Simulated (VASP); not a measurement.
A run of VASP 6.6.1:

INCAR

```
SYSTEM = AlN
PREC = Accurate ; ENCUT = 520
EDIFF = 1E-6 ; ISMEAR = 0
SIGMA = 0.05 ; LREAL = Auto
LASPH = .TRUE. ; NELM = 80
ALGO = Normal ; ISIF = 2
LWAVE = .FALSE. ; LCHARG = .FALSE.
LDIPOL = .TRUE. ; IDIPOL = 3
DIPOL = 0.5 0.5 0.499 ; GGA = PE
IVDW = 12 ; NBANDS = 126
```

Contents of KPOINTS:

```
Automatic mesh
0
G
  3 2 1
  0 0 0
```

The input POSCAR:

```
AlN
1.0
    6.2188310381      0.0000000000      0.0000000000
    0.0000000000      9.9575691200      0.0000000000
    0.0000000000      0.0000000000     22.2832766044
Al N
24 24
Direct
    0.5000000000      0.9992212452      0.3590136290
    0.5000000000      0.4992212452      0.3590136290
    0.0000000000      0.9992212452      0.3590136290
    0.0000000000      0.4992212452      0.3590136290
    0.7500000000      0.2492212452      0.3992954493
    0.7500000000      0.7492212452      0.3992954493
    0.2500000000      0.2492212452      0.3992954493
    0.2500000000      0.7492212452      0.3992954493
    0.7500000000      0.9992212452      0.4798590899
    0.7500000000      0.4992212452      0.4798590899
    0.2500000000      0.9992212452      0.4798590899
    0.2500000000      0.4992212452      0.4798590899
    0.0000000000      0.2482737877      0.5179823684
    0.0000000000      0.7482737877      0.5179823684
    0.5000000000      0.2482737877      0.5179823684
    0.5000000000      0.7482737877      0.5179823684
    0.0000000000      1.0021905872      0.6037205199
    0.0000000000      0.5021905872      0.6037205199
    0.5000000000      1.0021905872      0.6037205199
    0.5000000000      0.5021905872      0.6037205199
    0.2500000000      0.2363560530      0.6292760895
    0.2500000000      0.7363560530      0.6292760895
    0.7500000000      0.2363560530      0.6292760895
    0.7500000000      0.7363560530      0.6292760895
    0.5000000000      0.3082787548      0.3590136290
    0.5000000000      0.8082787548      0.3590136290
    0.0000000000      0.3082787548      0.3590136290
    0.0000000000      0.8082787548      0.3590136290
    0.7500000000      0.0582787548      0.3992954493
    0.7500000000      0.5582787548      0.3992954493
    0.2500000000      0.0582787548      0.3992954493
    0.2500000000      0.5582787548      0.3992954493
    0.7500000000      0.3082787548      0.4798590899
    0.7500000000      0.8082787548      0.4798590899
    0.2500000000      0.3082787548      0.4798590899
    0.2500000000      0.8082787548      0.4798590899
    0.0000000000      0.0580986697      0.5189829505
    0.0000000000      0.5580986697      0.5189829505
    0.5000000000      0.0580986697      0.5189829505
    0.5000000000      0.5580986697      0.5189829505
    0.0000000000      0.3113266654      0.6007877836
    0.0000000000      0.8113266654      0.6007877836
    0.5000000000      0.3113266654      0.6007877836
    0.5000000000      0.8113266654      0.6007877836
    0.2500000000      0.0599527480      0.6388904328
    0.2500000000      0.5599527480      0.6388904328
    0.7500000000      0.0599527480      0.6388904328
    0.7500000000      0.5599527480      0.6388904328
```

Potentials or basis: VASP PAW PBE potentials, release 64 (Al, N).

Launch:

```bash
$ cat potpaw_PBE.64/Al/POTCAR potpaw_PBE.64/N/POTCAR > POTCAR
$ mpirun -np 1 vasp_std > vasp.out
```

Hardware: 1 thread of Intel(R) Xeon(R) Platinum 8488C (Sapphire Rapids), on a shared host.

**Question.** How long does it take, and how much memory?

**Answer.** Run time: 38 min on 1 thread of Intel(R) Xeon(R) Platinum 8488C (Sapphire Rapids) (shared host), peak memory 1.3 GiB. Counts: scf iterations 28, k points 4.
